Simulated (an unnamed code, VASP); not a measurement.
**One calculation of K2BRu2, two programs**

```
K B Ru
1.0
     4.08520    0.00000    0.00000
     0.00000    4.08520    0.00000
     0.00000    0.00000    6.06995
K B Ru
2 1 2
Direct
  0.50000 0.00000 0.06089
  0.00000 0.50000 0.06089
  0.00000 0.00000 0.64372
  0.50000 0.00000 0.55963
  0.00000 0.50000 0.55963
```

Alike in both runs: functional PBE; k mesh 4 × 4 × 4; occupations gaussian, width 0.1 eV; no spin polarisation.

The unnamed code relaxed the structure, and its values are those at the end. VASP's run is a single point on that final structure, the one shown.

```csv
,VASP,unnamed code
version,VASP 6.6.1,unnamed code
potentials or method,"VASP PAW PBE potentials, release 64 (K_sv, B, Ru_pv)","scalar-relativistic, plane waves, PAW"
plane-wave cutoff (eV),520,420
valence electrons in the cell,49,53
```

```csv
,VASP,unnamed code,unnamed code less VASP
gap on the k mesh at the Fermi level (eV),none,none,-
pressure (GPa),0.1,0.0,-0.11
rms of the force components (eV/Å),0.004,0.003,-0.0007
```

A gap of «none» marks a metal or a gap that the smearing closes. With one functional, cell and mesh, what is left measures potentials, basis and numerics. VASP's potentials hold 49 valence electrons a cell and the unnamed code's 53, so a difference there can come from the potentials and not from the codes.

The k mesh is coarse, so the values compare programs but aren't converged.

Cost of the runs:

- unnamed code: 136 s of wall time on 1 thread of an Arm Neoverse N1, started by `dft run input.yaml --threads 1 --pin off --max-ram 2560MiB --backend cpu --events-out ev --progress --plain --runs-dir out`.

Each time is that of a single run on a host shared with other jobs, which can slow it. The unnamed code's time covers its whole relaxation, of 13 steps. The unnamed code was a development build.
